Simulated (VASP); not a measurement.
# TiTe (zincblende type) (F-43m) in VASP: electric field gradients with PBE

Aim: the electric field gradients of TiTe (zincblende type) with PBE.

All numbers are computed with VASP 6.6.1; they aren't measurements. Logs are shortened: lines on timing, memory, paths and dates and some standing lists are left out, and cuts for length are marked.

## 1. The cell of the first run

Symmetry: F-43m, No. 216, cubic system. The conventional cell has a = 6.250 Å, b = 6.250 Å, c = 6.250 Å, α = 90.00°, β = 90.00°, γ = 90.00°. Within 3.6 Å of Ti (site symmetry -43m) lie 4 Te at 2.71 Å. Te (site symmetry -43m) has 4 Ti at 2.71 Å within 3.6 Å.

## 2. Electric field gradients, PBE, non-collinear spin, zero start, spin-orbit coupling

Contents of INCAR:

```
ALGO = Normal
EDIFF = 1E-8
ENCUT = 400
GGA = PE
GGA_COMPAT = F
ISIF = 2
ISMEAR = -1
LASPH = T
LCHARG = F
LEFG = T
LMAXMIX = 4
LORBIT = 11
LORBMOM = T
LREAL = F
LSORBIT = T
LWAVE = F
MAGMOM = 0 0 0 0 0 0
NBANDS = 30
NELM = 200
PREC = Accurate
SIGMA = 0.03
```

Contents of KPOINTS:

```
k-points
0
Gamma
  10 10 10
```

Contents of POSCAR:

```
TiTe
1.0
    0.0000000000      3.1251196783      3.1251196783
    3.1251196783      0.0000000000      3.1251196783
    3.1251196783      3.1251196783      0.0000000000
Ti Te
1 1
Direct
    0.0000000000      0.0000000000      0.0000000000
    0.2500000000      0.2500000000      0.2500000000
```

Potentials or basis: VASP PAW PBE potentials, release 64 (Ti_sv, Te).

Command:

```bash
$ cat potpaw_PBE.64/Ti_sv/POTCAR potpaw_PBE.64/Te/POTCAR > POTCAR
$ mpirun -np 1 vasp_ncl > vasp.out
```

OUTCAR:

```text
EDIFF = 1E-8
   ENCUT = 400
   GGA = PE
   ISIF = 2
   ISMEAR = -1
   LASPH = T
   LORBIT = 11
   LREAL = F
   LSORBIT = T
   NELM = 200
   PREC = Accurate

 ion  position               nearest neighbor table
   1  0.000  0.000  0.000-   2 2.71   2 2.71   2 2.71   2 2.71
   2  0.250  0.250  0.250-   1 2.71   1 2.71   1 2.71   1 2.71

  LATTYP: Found a face centered cubic cell.
 ALAT       =     6.2502393566

  Lattice vectors:

 A1 = (   0.0000000000,   3.1251196783,   3.1251196783)
 A2 = (   3.1251196783,   0.0000000000,   3.1251196783)
 A3 = (   3.1251196783,   3.1251196783,   0.0000000000)

Analysis of symmetry for initial positions (statically):
=====================================================================
 Subroutine PRICEL returns:
 Original cell was already a primitive cell.

 Routine SETGRP: Setting up the symmetry group for a
 face centered cubic supercell.

 Subroutine GETGRP returns: Found 24 space group operations
 (whereof 24 operations were pure point group operations)
 out of a pool of 48 trial point group operations.

The static configuration has the point symmetry T_d .

Analysis of symmetry for dynamics (positions and initial velocities):
=====================================================================
 Subroutine PRICEL returns:
 Original cell was already a primitive cell.

 Routine SETGRP: Setting up the symmetry group for a
 face centered cubic supercell.

 Subroutine GETGRP returns: Found 24 space group operations
 (whereof 24 operations were pure point group operations)
 out of a pool of 48 trial point group operations.

The dynamic configuration has the point symmetry T_d .

Analysis of structural, dynamic, and magnetic symmetry:
=====================================================================
 Subroutine PRICEL returns:
 Original cell was already a primitive cell.

 Routine SETGRP: Setting up the symmetry group for a
 face centered cubic supercell.

 Subroutine GETGRP returns: Found 24 space group operations
 (whereof 24 operations were pure point group operations)
 out of a pool of 48 trial point group operations.

The overall configuration has the point symmetry T_d .

 Subroutine INISYM returns: Found 24 space group operations
 (whereof 24 operations are pure point group operations),
 and found     1 'primitive' translations

----------------------------------------------------------------------------------------

                                     Primitive cell

  volume of cell :      61.0422

  direct lattice vectors                    reciprocal lattice vectors
     0.000000000  3.125119678  3.125119678    -0.159993873  0.159993873  0.159993873
     3.125119678  0.000000000  3.125119678     0.159993873 -0.159993873  0.159993873
     3.125119678  3.125119678  0.000000000     0.159993873  0.159993873 -0.159993873

  length of vectors
     4.419586633  4.419586633  4.419586633     0.277117516  0.277117516  0.277117516

  position of ions in fractional coordinates (direct lattice)
     0.000000000  0.000000000  0.000000000
     0.250000000  0.250000000  0.250000000

  ion indices of the primitive-cell ions
   primitive index   ion index
                 1           1
                 2           2

----------------------------------------------------------------------------------------

 KPOINTS: k-points

Automatic generation of k-mesh.
 Grid dimensions read from file:
 generate k-points for:   10   10   10

 Generating k-lattice:
[... 922 lines left out ...]
  Total       -0.0454742     -0.0454742     -0.0454742     -0.0000000      0.0000000     -0.0000000
  in kB       -1.1935632     -1.1935632     -1.1935632     -0.0000000      0.0000000     -0.0000000
  external PRESSURE =      -1.1935632 kB  Pullay stress =       0.0000000 kB

 VOLUME and BASIS-vectors are now :
 -----------------------------------------------------------------------------
  energy-cutoff  :      400.00
  volume of cell :       61.04
      direct lattice vectors                 reciprocal lattice vectors
     0.000000000  3.125119678  3.125119678    -0.159993873  0.159993873  0.159993873
     3.125119678  0.000000000  3.125119678     0.159993873 -0.159993873  0.159993873
     3.125119678  3.125119678  0.000000000     0.159993873  0.159993873 -0.159993873

 POSITION                                       TOTAL-FORCE (eV/Angst)
 -----------------------------------------------------------------------------------
      0.00000      0.00000      0.00000        -0.000000      0.000000      0.000000
      1.56256      1.56256      1.56256         0.000000     -0.000000     -0.000000
 -----------------------------------------------------------------------------------
    total drift:                               -0.000000     -0.000000     -0.000000

  FREE ENERGIE OF THE ION-ELECTRON SYSTEM (eV)
  ---------------------------------------------------
  free  energy   TOTEN  =       -11.1672632289 eV

  energy  without entropy=      -11.1505809228  energy(sigma->0) =      -11.15892208

 Electric field gradients (V/A^2)
---------------------------------------------------------------------
 ion       V_xx      V_yy      V_zz      V_xy      V_xz      V_yz
---------------------------------------------------------------------
   1      -0.000    -0.000     0.000    -0.000    -0.000    -0.000
   2      -0.000    -0.000    -0.000     0.000     0.000     0.000
---------------------------------------------------------------------

 Electric field gradients after diagonalization (V/A^2)
 (convention: |V_zz| > |V_xx| > |V_yy|)
----------------------------------------------------------------------
 ion       V_xx      V_yy      V_zz     asymmetry (V_yy - V_xx)/ V_zz
----------------------------------------------------------------------
   1       0.000     0.000    -0.000       0.000
   2      -0.000    -0.000     0.000       0.000
----------------------------------------------------------------------

           NMR quadrupolar parameters

 Cq : quadrupolar parameter    Cq=e*Q*V_zz/h
 eta: asymmetry parameters     (V_yy - V_xx)/ V_zz
 Q  : nuclear electric quadrupole moment in mb (millibarn)
----------------------------------------------------------------------
 ion       Cq(MHz)       eta       Q (mb)
----------------------------------------------------------------------
   1      -0.000       0.000       1.000
   2       0.000       0.000       1.000
----------------------------------------------------------------------

 orbital moment (x)

 # of ion     p       d       tot
 ----------------------------------------
  1        -0.000   0.000   0.000
  2         0.000   0.000   0.000
 ----------------------------------------
            0.000   0.000   0.000

 orbital moment (y)

 # of ion     p       d       tot
 ----------------------------------------
  1         0.000  -0.000  -0.000
  2         0.000   0.000   0.000
 ----------------------------------------
            0.000  -0.000  -0.000

 orbital moment (z)

 # of ion     p       d       tot
 ----------------------------------------
  1         0.000  -0.000  -0.000
  2         0.000  -0.000  -0.000
 ----------------------------------------
            0.000  -0.000  -0.000

 Spin-Orbit-Coupling matrix elements

 Ion:    1  E_soc:     -0.0140926
 l=   1
     0.0000000    -0.0018183    -0.0018183
    -0.0018183     0.0000000    -0.0018183
    -0.0018183    -0.0018183     0.0000000
 l=   2
     0.0000000    -0.0000866     0.0000000    -0.0000866    -0.0004439
    -0.0000866     0.0000000    -0.0003329    -0.0000866    -0.0001110
     0.0000000    -0.0003329     0.0000000    -0.0003329     0.0000000
    -0.0000866    -0.0000866    -0.0003329     0.0000000    -0.0001110
    -0.0004439    -0.0001110     0.0000000    -0.0001110     0.0000000
 l=   3
     0.0000000     0.0000000     0.0000000     0.0000000     0.0000000     0.0000000     0.0000000
     0.0000000     0.0000000     0.0000000     0.0000000     0.0000000     0.0000000     0.0000000
     0.0000000     0.0000000     0.0000000     0.0000000     0.0000000     0.0000000     0.0000000
     0.0000000     0.0000000     0.0000000     0.0000000     0.0000000     0.0000000     0.0000000
     0.0000000     0.0000000     0.0000000     0.0000000     0.0000000     0.0000000     0.0000000
     0.0000000     0.0000000     0.0000000     0.0000000     0.0000000     0.0000000     0.0000000
     0.0000000     0.0000000     0.0000000     0.0000000     0.0000000     0.0000000     0.0000000

 Ion:    2  E_soc:     -0.1812737
 l=   1
     0.0000000    -0.0301000    -0.0301000
    -0.0301000     0.0000000    -0.0301000
    -0.0301000    -0.0301000     0.0000000
 l=   2
     0.0000000     0.0000088     0.0000000     0.0000088    -0.0001210
     0.0000088     0.0000000    -0.0000908     0.0000088    -0.0000303
     0.0000000    -0.0000908     0.0000000    -0.0000908     0.0000000
     0.0000088     0.0000088    -0.0000908     0.0000000    -0.0000303
    -0.0001210    -0.0000303     0.0000000    -0.0000303     0.0000000
 l=   3
     0.0000000     0.0000000     0.0000000     0.0000000     0.0000000     0.0000000     0.0000000
     0.0000000     0.0000000     0.0000000     0.0000000     0.0000000     0.0000000     0.0000000
     0.0000000     0.0000000     0.0000000     0.0000000     0.0000000     0.0000000     0.0000000
     0.0000000     0.0000000     0.0000000     0.0000000     0.0000000     0.0000000     0.0000000
     0.0000000     0.0000000     0.0000000     0.0000000     0.0000000     0.0000000     0.0000000
     0.0000000     0.0000000     0.0000000     0.0000000     0.0000000     0.0000000     0.0000000
     0.0000000     0.0000000     0.0000000     0.0000000     0.0000000     0.0000000     0.0000000

 total charge

# of ion       s       p       d       tot
------------------------------------------
    1        2.155   6.064   1.968  10.186
    2        1.337   2.133   0.055   3.526
--------------------------------------------------
tot          3.492   8.197   2.023  13.712

 magnetization (x)

# of ion       s       p       d       tot
------------------------------------------
    1        0.000   0.000   0.000   0.000
    2        0.000  -0.000   0.000  -0.000
--------------------------------------------------
tot          0.000  -0.000   0.000   0.000

 magnetization (y)

# of ion       s       p       d       tot
------------------------------------------
    1        0.000   0.000   0.000   0.000
    2       -0.000   0.000   0.000  -0.000
--------------------------------------------------
tot         -0.000   0.000   0.000  -0.000

 magnetization (z)

# of ion       s       p       d       tot
------------------------------------------
    1        0.000   0.000  -0.000  -0.000
    2        0.000  -0.000  -0.000  -0.000
--------------------------------------------------
tot          0.000   0.000  -0.000  -0.000
```

Run time: 5.5 min. Hardware: 1 thread of Oxide Virtual Turin-like, shared host; peak memory 0.32 GiB.

Results:

```
Free energy                                           : -11.1673 eV
Pressure                                              : -0.1 GPa
Net moment                                            : 0.00 μB per cell
Largest electric field gradient by atom               : under 0.05 V/Å² on every atom
Valence electrons inside the program's atomic spheres : Ti 10.19; Te 3.53
```

Moments on the atoms (μB; x, y, z):
```
Ti  0.00 0.00 0.00
Te  0.00 0.00 0.00
```
